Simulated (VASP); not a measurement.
# Mg (P6_3/mmc) in VASP: relaxation of cell and atoms with LDA

Aim: the relaxation of cell and atoms of Mg with LDA.

All numbers are computed with VASP 6.6.1; they aren't measurements. Logs are shortened: lines on timing, memory, paths and dates and some standing lists are left out, and cuts for length are marked.

## (1) The cell of the first run

It takes space group P6_3/mmc (No. 194, hexagonal). Conventional cell: a = 3.209 Å, b = 3.209 Å, c = 5.210 Å, α = 90.00°, β = 90.00°, γ = 120.00°. Within 4.2 Å of Mg (site symmetry -6m2) lie 12 Mg at 3.20 to 3.21 Å.

## (2) Relaxation of cell and atoms, LDA

Input file INCAR:

```
SYSTEM = Mg
PREC = Accurate
ENCUT = 840
EDIFF = 1E-7
ISMEAR = -1
SIGMA = 0.05
LREAL = .False.
LASPH = .True.
NELM = 120
ALGO = Normal
ISIF = 3
LWAVE = .False.
LCHARG = .False.
IBRION = 2
NSW = 60
EDIFFG = -0.02
GGA_COMPAT = .False.
NELMIN = 4
```

Input file KPOINTS:

```
Automatic mesh
0
Gamma
  7 7 4
  0 0 0
```

Input file POSCAR:

```
Mg
1.0
    3.2093000000      0.0000000000      0.0000000000
   -1.6046500000      2.7793350000      0.0000000000
    0.0000000000      0.0000000000      5.2103000000
Mg
2
Direct
    0.3333333333      0.6666666667      0.2500000000
    0.6666666667      0.3333333333      0.7500000000
```

Potentials or basis: VASP PAW LDA potentials, release 64 (Mg_sv).

Started as:

```sh
> cat potpaw_LDA.64/Mg_sv/POTCAR > POTCAR
> mpirun -np 1 vasp_std > vasp.out
```

OUTCAR:

```text
SYSTEM = Mg
   PREC = Accurate
   ENCUT = 840
   EDIFF = 1E-7
   ISMEAR = -1
   LREAL = .False.
   LASPH = .True.
   NELM = 120
   ISIF = 3
   IBRION = 2
   NSW = 60
   EDIFFG = -0.02
   NELMIN = 4

 ion  position               nearest neighbor table
   1  0.333  0.667  0.250-
   2  0.667  0.333  0.750-

  LATTYP: Found a hexagonal cell.
 ALAT       =     3.2093000000
 C/A-ratio  =     1.6235004518

  Lattice vectors:

 A1 = (   3.2093000000,   0.0000000000,   0.0000000000)
 A2 = (  -1.6046500000,   2.7793350000,   0.0000000000)
 A3 = (   0.0000000000,   0.0000000000,   5.2103000000)

Analysis of symmetry for initial positions (statically):
=====================================================================
 Subroutine PRICEL returns:
 Original cell was already a primitive cell.

 Routine SETGRP: Setting up the symmetry group for a
 hexagonal supercell.

 Subroutine GETGRP returns: Found 24 space group operations
 (whereof 12 operations were pure point group operations)
 out of a pool of 24 trial point group operations.

The static configuration has the point symmetry D_3d.
 The point group associated with its full space group is D_6h.

Analysis of symmetry for dynamics (positions and initial velocities):
=====================================================================
 Subroutine PRICEL returns:
 Original cell was already a primitive cell.

 Routine SETGRP: Setting up the symmetry group for a
 hexagonal supercell.

 Subroutine GETGRP returns: Found 24 space group operations
 (whereof 12 operations were pure point group operations)
 out of a pool of 24 trial point group operations.

The dynamic configuration has the point symmetry D_3d.
 The point group associated with its full space group is D_6h.

 Subroutine INISYM returns: Found 24 space group operations
 (whereof 12 operations are pure point group operations),
 and found     1 'primitive' translations

----------------------------------------------------------------------------------------

                                     Primitive cell

  volume of cell :      46.4744

  direct lattice vectors                    reciprocal lattice vectors
     3.209300000  0.000000000  0.000000000     0.311594429  0.179899149  0.000000000
    -1.604650000  2.779335000  0.000000000     0.000000000  0.359798297  0.000000000
     0.000000000  0.000000000  5.210300000     0.000000000  0.000000000  0.191927528

[... 74 lines left out ...]
   ISTART =      0    job   : 0-new  1-cont  2-samecut
   ICHARG =      2    charge: 1-file 2-atom 10-const
   ISPIN  =      1    spin polarized calculation?
   LNONCOLLINEAR =      F non collinear calculations
   LSORBIT =      F    spin-orbit coupling
   LASPH  =      T    aspherical Exc in radial PAW
   ENCUT  =  840.0 eV  61.74 Ry    7.86 a.u.   7.58  7.58 12.31*2*pi/ulx,y,z
   NELM   =    120;   NELMIN=  4; NELMDL= -5     # of ELM steps
   EDIFF  = 0.1E-06   stopping-criterion for ELM
   LREAL  =      F    real-space projection
   EDIFFG = -.2E-01   stopping-criterion for IOM
   NSW    =     60    number of steps for IOM
   IBRION =      2    ionic relax: 0-MD 1-quasi-New 2-CG
   NFREE  =      1    steps in history (QN), initial steepest desc. (CG)
   ISIF   =      3    stress and relaxation
   ISYM   =      2    0-nonsym 1-usesym 2-fastsym
   POTIM  = 0.5000    time-step for ionic-motion
   TEBEG  =    0.0;   TEEND  =   0.0 temperature during run
   PSTRESS=    0.0 pullay stress
   NELECT =      20.0000    total number of electrons
   NUPDOWN=      -1.0000    fix difference up-down
   EMIN   =  10.00;   EMAX   =-10.00  energy-range for DOS
   EFERMI =   0.00;   METHOD = LEGACY
   ISMEAR =    -1;   SIGMA  =   0.05  broadening in eV -4-tet -1-fermi 0-gaus
   EFERMI_NEDOS =   21; number of points for ismear=-14 and -15
   IALGO  =     38    algorithm
   IMIX   =      4    mixing-type and parameters
     AMIX     =   0.40;   BMIX     =  1.00
     AMIX_MAG =   1.60;   BMIX_MAG =  1.00
  volume/ion in A,a.u.               =      23.24       156.81
  Fermi-wavevector in a.u.,A,eV,Ry     =   1.235986  2.335675 20.785092  1.527661
  Thomas-Fermi vector in A             =   2.370613
   LORBIT       =      0    0 simple, 1 ext, 2 COOP (PROOUT), +10 PAW based schemes
   GGA     = CA    functional components
   LHFCALC =     F    Hartree Fock is set to
   AEXX    =    0.0000 exact exchange contribution
   IVDW    =     0    specifies the selected vdW correction
   LEPSILON=     F    determine dielectric tensor
   LRPA    =     F    only Hartree local field effects (RPA)
 conjugate gradient relaxation of ions
 non-spin polarized calculation
  energy-cutoff  :      840.00
  volume of cell :       46.47
 maximum number of plane-waves:      2592
   NGX = 15   NGY = 15   NGZ = 25

--------------------------------------- Ionic step        1  -------------------------------------------

 number of electron      19.9999989 magnetization

 Free energy of the ion-electron system (eV)
  ---------------------------------------------------
  ext. energy  EPLUGINS =         0.00000000
  ---------------------------------------------------
  free energy    TOTEN  =        -3.54353934 eV

  energy without entropy =       -3.53612494  energy(sigma->0) =       -3.53983214

------------------------ aborting loop because EDIFF is reached ----------------------------------------

  FORCE on cell =-STRESS in cart. coord.  units (eV):
  Direction    XX          YY          ZZ          XY          YZ          ZX
  --------------------------------------------------------------------------------------
  -------------------------------------------------------------------------------------
  Total       -1.0198541     -1.0198539     -0.2429152      0.0000000     -0.0000000      0.0000000
  in kB      -35.1588529    -35.1588446     -8.3743543      0.0000000     -0.0000000      0.0000000
  external PRESSURE =     -26.2306839 kB  Pullay stress =       0.0000000 kB
[... 275 lines left out ...]
--------------------------------------- Ionic step        9  -------------------------------------------

 number of electron      20.0000005 magnetization

 Free energy of the ion-electron system (eV)
  ---------------------------------------------------
  ext. energy  EPLUGINS =         0.00000000
  ---------------------------------------------------
  free energy    TOTEN  =        -3.58209940 eV

  energy without entropy =       -3.57513741  energy(sigma->0) =       -3.57861841

 E-fermi :   2.4925     XC(G=0):  -9.1422

 val. band max:        2.4310321160   @ k =   0.4286   0.1429   0.5000
 cond. band min:       2.5692545049   @ k =   0.4286  -0.0000   0.2500
 fundamental gap:      0.1382223889
 Fermi energy:         2.4925280905

 k-point     1 :       0.0000    0.0000    0.0000
  band No.  band energies     occupation
      1     -72.6315      2.00000
      2     -72.6281      2.00000
      3     -40.1399      2.00000
      4     -40.1046      2.00000
      5     -40.1016      2.00000
      6     -40.1016      2.00000
      7     -40.0970      2.00000
      8     -40.0970      2.00000
      9      -4.6555      2.00000
     10       0.5135      2.00000
     11       0.7574      2.00000
     12      14.0907      0.00000
     13      14.2299      0.00000
     14      14.2299      0.00000
[... 418 lines left out ...]
  FREE ENERGIE OF THE ION-ELECTRON SYSTEM (eV)
  ---------------------------------------------------
  free  energy   TOTEN  =        -3.5820994038 eV

  energy  without entropy=       -3.5751374093  energy(sigma->0) =       -3.57861841

 reached required accuracy - stopping structural energy minimisation
```

OSZICAR:

```text
N       E                     dE             d eps       ncg     rms          rms(c)
DAV:   1     0.244367338307E+03    0.24437E+03   -0.17295E+04   734   0.212E+03
DAV:   2     0.235794606423E+02   -0.22079E+03   -0.21776E+03   738   0.580E+02
DAV:   3    -0.146428254744E+01   -0.25044E+02   -0.24719E+02  1272   0.125E+02
DAV:   4    -0.345607048063E+01   -0.19918E+01   -0.19885E+01   704   0.407E+01
[... 81 lines left out ...]
DAV:   2    -0.358210851691E+01    0.17504E-04   -0.25430E-05   690   0.758E-02    0.282E-02
DAV:   3    -0.358209967916E+01    0.88378E-05   -0.22013E-05   936   0.687E-02    0.705E-03
DAV:   4    -0.358209957828E+01    0.10087E-06   -0.15580E-06   696   0.179E-02    0.583E-03
DAV:   5    -0.358209940333E+01    0.17495E-06   -0.69279E-07   552   0.163E-02    0.694E-04
DAV:   6    -0.358209940380E+01   -0.47385E-09   -0.53152E-08   360   0.303E-03
   9 F= -.35820994E+01 E0= -.35786184E+01  d E =-.282568E-02
```

It took 2.3 min on 1 thread of Intel Xeon Platinum 8259CL at 2.50GHz (Skylake/Cascade Lake), shared host; peak memory 0.17 GiB.

What came out:

| Quantity | Value |
| --- | --- |
| Free energy | -3.5821 eV |
| Relaxed volume | 21.76 Å³/atom |
| Relaxed cell | a = 3.089 Å, b = 3.089 Å, c = 5.268 Å, α = 90.00°, β = 90.00°, γ = 120.00° |
| Space group after relaxing (to 0.1 Å) | P6_3/mmc (No. 194) |
| Energy gained by relaxing | 19.3 meV/atom |
| Ionic steps | 9 |
| Pressure after relaxing | -0.1 GPa |
| Band gap on the k mesh | zero (bands 10 and 11 overlap by 2.46 eV) |

The path:
```csv
step,energy change (eV),largest force (eV/Å),pressure (GPa),volume (Å³)
1,0.0000,0.0000,-2.62,46.47
2,-0.0333,0.0000,-0.60,43.96
3,-0.0357,0.0000,0.16,43.17
4,-0.0357,0.0000,0.23,43.10
5,-0.0370,0.0000,0.11,43.23
6,-0.0383,0.0000,-0.18,43.62
7,-0.0385,0.0000,-0.06,43.47
8,-0.0386,0.0000,-0.12,43.52
9,-0.0386,0.0000,-0.11,43.53
```

Final structure:
```
CELL_PARAMETERS angstrom
3.08871 0.00000 0.00000
-1.54436 2.67490 0.00000
0.00000 0.00000 5.26840
ATOMIC_POSITIONS crystal
Mg 0.33333 0.66667 0.25000
Mg 0.66667 0.33333 0.75000
```

LDA usually gives volumes a few per cent too small. Zero-point motion and thermal expansion aren't in these numbers.

The gap in the log of VASP goes by the Fermi energy; the results here count the filled bands.